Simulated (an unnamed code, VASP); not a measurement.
# Al: VASP beside the unnamed code

```xyz
1
Lattice="14.0000 0.0000 0.0000 0.0000 14.4000 0.0000 0.0000 0.0000 14.8000" Properties=species:S:1:pos:R:3 pbc="T T T"
Al    7.0000    7.2000    7.4000
```

Alike in both runs: task single point; functional LDA; k mesh 1 × 1 × 1; occupations fermi-dirac, width 0.01 eV; collinear spin.

```csv
,VASP,unnamed code
version,VASP 6.6.1,unnamed code
potentials or method,"VASP PAW LDA potentials, release 64 (Al), cutoff 520 eV","plane waves (420 eV) with PAW, scalar-relativistic"
valence electrons in the cell,3,3
```

|  | VASP | unnamed code | unnamed code less VASP |
| --- | --- | --- | --- |
| net moment per atom (μB) | 1.00 | 1.00 | 0.000 |
| size of the moment on the site where the two differ most (μB) | 0.15 | 1.00 | +0.853 |

The unnamed code warns that its potentials were made for another functional, while VASP's fit it. LDA's correlation is that of Perdew and Zunger in VASP and of Perdew and Wang (1992) in the unnamed code. Site moments also hang on the region over which each program counts them. The unnamed code's warnings: lower state not reached, negative dielectric reading, stability check not made.

Time and hardware:

- unnamed code: 59 s of wall time on 4 threads of an Arm Neoverse V2, started by `dft run input.yaml --threads 4 --pin off --max-ram 8192MiB --backend cpu --events-out ev --progress --plain --runs-dir out`.

Each run was timed once on a host shared with other jobs, which can slow it. A time includes anything else that the run computed. The unnamed code was a development build. These times show the scale of the cost.
